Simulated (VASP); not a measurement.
# Ge (R-3m) in VASP: single point with LDA

Aim: the single point of Ge with LDA.

Everything below comes from runs of VASP 6.6.1. Logs are shortened: lines on timing, memory, paths and dates and some standing lists are left out, and cuts for length are marked.

## 1. The cell of the first run

It takes space group R-3m (No. 166, trigonal). Conventional cell: a = 3.981 Å, b = 3.981 Å, c = 19.362 Å, α = 90.00°, β = 90.00°, γ = 120.00°. Within 3.2 Å of Ge (site symmetry 3m) lie 5 Ge at 2.46 to 3.03 Å. Within 3.2 Å of Ge (site symmetry 3m) lie 7 Ge at 2.46 to 3.15 Å.

## 2. Single point, LDA

File INCAR:

```
SYSTEM = Ge
PREC     = Accurate       ! precision mode
ENCUT    = 520            ! plane-wave cutoff, eV
EDIFF    = 1E-6           ! SCF threshold, eV
ISMEAR   = 0              ! smearing method
SIGMA    = 0.1            ! smearing width, eV
LREAL    = .FALSE.        ! projectors in reciprocal space
LASPH    = .TRUE.         ! aspherical terms in the spheres
NELM     = 80             ! most SCF steps
ALGO     = Normal         ! electronic algorithm
ISIF     = 2              ! what is computed and relaxed
LWAVE    = .FALSE.        ! write WAVECAR
LCHARG   = .FALSE.        ! write CHGCAR
NBANDS   = 36             ! bands
```

File KPOINTS:

```
Automatic mesh
0
G
  12 12 12
  0 0 0
```

File POSCAR:

```
Ge
1.0
    1.9903721857      1.1491419172      6.4539109718
   -1.9903721857      1.1491419172      6.4539109718
    0.0000000000     -2.2982838344      6.4539109718
Ge
4
Direct
    0.9341679665      0.9341679665      0.9341679665
    0.2223967051      0.2223967051      0.2223967051
    0.7776032949      0.7776032949      0.7776032949
    0.0658320335      0.0658320335      0.0658320335
```

Potentials or basis: VASP PAW LDA potentials, release 64 (Ge_d).

Run with:

```console
$ cat potpaw_LDA.64/Ge_d/POTCAR > POTCAR
$ mpirun -np 1 vasp_std > vasp.out
```

OUTCAR:

```text
SYSTEM = Ge
   PREC = Accurate
   ENCUT = 520
   EDIFF = 1E-6
   ISMEAR = 0
   LREAL = .FALSE.
   LASPH = .TRUE.
   NELM = 80
   ISIF = 2

 ion  position               nearest neighbor table
   1  0.934  0.934  0.934-   2 2.46   2 2.46   2 2.46   4 2.55
   2  0.222  0.222  0.222-   1 2.46   1 2.46   1 2.46
   3  0.778  0.778  0.778-   4 2.46   4 2.46   4 2.46
   4  0.066  0.066  0.066-   3 2.46   3 2.46   3 2.46   1 2.55

  LATTYP: Found a trigonal (rhomboedric) cell.
 ALAT       =     6.8509178520
 COS(alpha) =     0.8311888752

  Lattice vectors:

 A1 = (   1.9903721857,   1.1491419172,   6.4539109718)
 A2 = (  -1.9903721857,   1.1491419172,   6.4539109718)
 A3 = (   0.0000000000,  -2.2982838344,   6.4539109718)

Analysis of symmetry for initial positions (statically):
=====================================================================
 Subroutine PRICEL returns:
 Original cell was already a primitive cell.

 Routine SETGRP: Setting up the symmetry group for a
 trigonal (rhombohedral) supercell.

 Subroutine GETGRP returns: Found 12 space group operations
 (whereof 12 operations were pure point group operations)
 out of a pool of 12 trial point group operations.

The static configuration has the point symmetry D_3d.

Analysis of symmetry for dynamics (positions and initial velocities):
=====================================================================
 Subroutine PRICEL returns:
 Original cell was already a primitive cell.

 Routine SETGRP: Setting up the symmetry group for a
 trigonal (rhombohedral) supercell.

 Subroutine GETGRP returns: Found 12 space group operations
 (whereof 12 operations were pure point group operations)
 out of a pool of 12 trial point group operations.

The dynamic configuration has the point symmetry D_3d.

 Subroutine INISYM returns: Found 12 space group operations
 (whereof 12 operations are pure point group operations),
 and found     1 'primitive' translations

----------------------------------------------------------------------------------------

                                     Primitive cell

  volume of cell :      88.5691

  direct lattice vectors                    reciprocal lattice vectors
     1.990372186  1.149141917  6.453910972     0.251209298  0.145035756  0.051648270
    -1.990372186  1.149141917  6.453910972    -0.251209298  0.145035756  0.051648270
     0.000000000 -2.298283834  6.453910972     0.000000000 -0.290071512  0.051648270

  length of vectors
     6.850917852  6.850917852  6.850917852     0.294633715  0.294633715  0.294633715

  position of ions in fractional coordinates (direct lattice)
     0.934167966  0.934167966  0.934167966
     0.222396705  0.222396705  0.222396705
     0.777603295  0.777603295  0.777603295
     0.065832034  0.065832034  0.065832034

  ion indices of the primitive-cell ions
   primitive index   ion index
                 1           1
                 2           2
                 3           3
                 4           4

----------------------------------------------------------------------------------------

 KPOINTS: Automatic mesh

Automatic generation of k-mesh.
 Grid dimensions read from file:
 generate k-points for:   12   12   12

 Generating k-lattice:

  Cartesian coordinates                     Fractional coordinates (reciprocal lattice)
     0.020934108  0.012086313  0.004304022     0.083333333 -0.000000000  0.000000000
    -0.020934108  0.012086313  0.004304022    -0.000000000  0.083333333  0.000000000
     0.000000000 -0.024172626  0.004304022     0.000000000  0.000000000  0.083333333

  Length of vectors
     0.024552810  0.024552810  0.024552810

  Shift w.r.t. Gamma in fractional coordinates (k-lattice)
     0.000000000  0.000000000  0.000000000

 Subroutine IBZKPT returns following result:
 ===========================================

 Found    189 irreducible k-points:

 Following reciprocal coordinates:
            Coordinates               Weight
  0.000000  0.000000  0.000000      1.000000
  0.083333  0.000000  0.000000      6.000000
  0.166667  0.000000  0.000000      6.000000
  0.250000  0.000000  0.000000      6.000000
  0.333333 -0.000000  0.000000      6.000000
  0.416667 -0.000000  0.000000      6.000000
[... 16 lines left out ...]
  0.500000  0.166667  0.000000     12.000000
 -0.416667  0.166667  0.000000     12.000000
 [... further k-points ...]
   k-points           NKPTS =    189   k-points in BZ     NKDIM =    189   number of bands    NBANDS=     36
   number of dos      NEDOS =    301   number of ions     NIONS =      4
   total plane-waves  NPLWV = 157464
   dimension x,y,z NGX =    54 NGY =   54 NGZ =   54
   dimension x,y,z NGXF=   108 NGYF=  108 NGZF=  108
   ions per type =               4
   NGX,Y,Z   is equivalent  to a cutoff of  13.10, 13.10, 13.10 a.u.
   NGXF,Y,Z  is equivalent  to a cutoff of  26.21, 26.21, 26.21 a.u.
 SYSTEM =  Ge
   PREC   = accura    normal or accurate (medium, high low for compatibility)
   ISTART =      0    job   : 0-new  1-cont  2-samecut
   ICHARG =      2    charge: 1-file 2-atom 10-const
   ISPIN  =      1    spin polarized calculation?
   LNONCOLLINEAR =      F non collinear calculations
   LSORBIT =      F    spin-orbit coupling
   LASPH  =      T    aspherical Exc in radial PAW
   ENCUT  =  520.0 eV  38.22 Ry    6.18 a.u.  12.74 12.74 12.74*2*pi/ulx,y,z
   NELM   =     80;   NELMIN=  2; NELMDL= -5     # of ELM steps
   EDIFF  = 0.1E-05   stopping-criterion for ELM
   LREAL  =      F    real-space projection
   EDIFFG = 0.1E-04   stopping-criterion for IOM
   NSW    =      0    number of steps for IOM
   IBRION =     -1    ionic relax: 0-MD 1-quasi-New 2-CG
   NFREE  =      0    steps in history (QN), initial steepest desc. (CG)
   ISIF   =      2    stress and relaxation
   ISYM   =      2    0-nonsym 1-usesym 2-fastsym
   POTIM  = 0.5000    time-step for ionic-motion
   TEBEG  =    0.0;   TEEND  =   0.0 temperature during run
   PSTRESS=    0.0 pullay stress
   NELECT =      56.0000    total number of electrons
   NUPDOWN=      -1.0000    fix difference up-down
   EMIN   =  10.00;   EMAX   =-10.00  energy-range for DOS
   EFERMI =   0.00;   METHOD = LEGACY
   ISMEAR =     0;   SIGMA  =   0.10  broadening in eV -4-tet -1-fermi 0-gaus
   EFERMI_NEDOS =   21; number of points for ismear=-14 and -15
   IALGO  =     38    algorithm
   IMIX   =      4    mixing-type and parameters
     AMIX     =   0.40;   BMIX     =  1.00
     AMIX_MAG =   1.60;   BMIX_MAG =  1.00
  volume/ion in A,a.u.               =      22.14       149.42
  Fermi-wavevector in a.u.,A,eV,Ry     =   1.405109  2.655272 26.862420  1.974332
  Thomas-Fermi vector in A             =   2.527604
   LORBIT       =      0    0 simple, 1 ext, 2 COOP (PROOUT), +10 PAW based schemes
   GGA     = CA    functional components
   LHFCALC =     F    Hartree Fock is set to
   AEXX    =    0.0000 exact exchange contribution
   IVDW    =     0    specifies the selected vdW correction
   LEPSILON=     F    determine dielectric tensor
   LRPA    =     F    only Hartree local field effects (RPA)
 non-spin polarized calculation
 Gauss-broadening in eV      SIGMA  =   0.10
  energy-cutoff  :      520.00
  volume of cell :       88.57
 maximum number of plane-waves:      2435
 NGX is ok and might be reduce to    54
   NGX = 25   NGY = 25   NGZ = 25

 number of electron      55.9999998 magnetization

 Free energy of the ion-electron system (eV)
  ---------------------------------------------------
  ext. energy  EPLUGINS =         0.00000000
  ---------------------------------------------------
  free energy    TOTEN  =       -19.68161387 eV

  energy without entropy =      -19.67397208  energy(sigma->0) =      -19.67779298

 E-fermi :   4.7935     XC(G=0): -10.4640

 val. band max:        4.7752311885   @ k =  -0.2500  -0.3333   0.1667
 cond. band min:       4.7936934600   @ k =  -0.3333   0.4167   0.2500
 fundamental gap:      0.0184622715
 Fermi energy:         4.7934719107

 k-point     1 :       0.0000    0.0000    0.0000
  band No.  band energies     occupation
      1     -20.0783      2.00000
      2     -20.0783      2.00000
      3     -20.0572      2.00000
      4     -20.0572      2.00000
      5     -20.0154      2.00000
      6     -20.0048      2.00000
[... 28 lines left out ...]
     35       9.0996      0.00000
     36      10.2766      0.00000

 k-point     2 :       0.0833    0.0000    0.0000
  band No.  band energies     occupation
      1     -20.0793      2.00000
      2     -20.0791      2.00000
      3     -20.0578      2.00000
      4     -20.0575      2.00000
      5     -20.0187      2.00000
      6     -20.0035      2.00000
[... 28 lines left out ...]
     35       9.3735      0.00000
     36       9.7862      0.00000

 k-point     3 :       0.1667    0.0000    0.0000
  band No.  band energies     occupation
      1     -20.0803      2.00000
      2     -20.0799      2.00000
      3     -20.0598      2.00000
      4     -20.0587      2.00000
      5     -20.0249      2.00000
      6     -19.9998      2.00000
[... 28 lines left out ...]
     35       9.5199      0.00000
     36      10.0193      0.00000
[... 742 lines left out ...]
 k-point    23 :       0.5000    0.1667    0.0000
  band No.  band energies     occupation
      1     -20.0824      2.00000
      2     -20.0784      2.00000
      3     -20.0725      2.00000
      4     -20.0389      2.00000
      5     -20.0336      2.00000
      6     -20.0061      2.00000
[... 28 lines left out ...]
     35      11.2986      0.00000
     36      12.1148      0.00000

 k-point    24 :      -0.4167    0.1667    0.0000
  band No.  band energies     occupation
      1     -20.0815      2.00000
      2     -20.0791      2.00000
      3     -20.0721      2.00000
      4     -20.0414      2.00000
      5     -20.0276      2.00000
      6     -20.0118      2.00000
[... 28 lines left out ...]
     35      12.0876      0.00000
     36      12.4609      0.00000

 [... further k-points ...]

------------------------ aborting loop because EDIFF is reached ----------------------------------------

  FORCE on cell =-STRESS in cart. coord.  units (eV):
  Direction    XX          YY          ZZ          XY          YZ          ZX
  --------------------------------------------------------------------------------------
  -------------------------------------------------------------------------------------
  Total        0.0066535      0.0066535     -0.0015469      0.0000000      0.0000000      0.0000000
  in kB        0.1203584      0.1203584     -0.0279819      0.0000000      0.0000000      0.0000000
  external PRESSURE =       0.0709116 kB  Pullay stress =       0.0000000 kB

 VOLUME and BASIS-vectors are now :
 -----------------------------------------------------------------------------
  energy-cutoff  :      520.00
  volume of cell :       88.57
      direct lattice vectors                 reciprocal lattice vectors
     1.990372186  1.149141917  6.453910972     0.251209298  0.145035756  0.051648270
    -1.990372186  1.149141917  6.453910972    -0.251209298  0.145035756  0.051648270
     0.000000000 -2.298283834  6.453910972     0.000000000 -0.290071512  0.051648270

 POSITION                                       TOTAL-FORCE (eV/Angst)
 -----------------------------------------------------------------------------------
      0.00000      0.00000     18.08711         0.000000     -0.000000      0.018151
      0.00000      0.00000      4.30599         0.000000      0.000000     -0.004185
      0.00000      0.00000     15.05575         0.000000      0.000000      0.004185
      0.00000      0.00000      1.27462         0.000000      0.000000     -0.018151
 -----------------------------------------------------------------------------------
    total drift:                                0.000000      0.000000     -0.000000

  FREE ENERGIE OF THE ION-ELECTRON SYSTEM (eV)
  ---------------------------------------------------
  free  energy   TOTEN  =       -19.6816138733 eV

  energy  without entropy=      -19.6739720838  energy(sigma->0) =      -19.67779298
```

Wall time 42 min (1 thread of Oxide Virtual Turin-like, shared host); peak memory 0.55 GiB.

What came out:

* Free energy: -19.6816 eV
* Pressure: 0.0 GPa
* Largest force: 0.018 eV/Å
* Band gap on the k mesh: zero (bands 28 and 29 overlap by 2.30 eV)

Forces in eV/Å, atoms in the order of the input:
```
Ge   0.000  0.000  0.018
Ge   0.000  0.000 -0.004
Ge   0.000  0.000  0.004
Ge   0.000  0.000 -0.018
```

Levels at points of the mesh, in eV from the Fermi level:
```
           k point  band 25  band 26  band 27  band 28  band 29  band 30  band 31  band 32
(0.00, 0.00, 0.00)    -0.92    -0.92    -0.41    -0.41     0.23     2.26     2.93     2.93
(0.50, 0.00, 0.00)    -3.90    -2.52    -2.00    -1.60     0.32     1.18     1.90     4.07
(0.50, 0.50, 0.00)    -3.04    -3.01    -2.44    -1.14    -0.11     1.43     2.03     3.58
(0.50, 0.50, 0.50)    -1.34    -1.34    -0.52     0.32     0.32     1.04     3.22     3.22
```
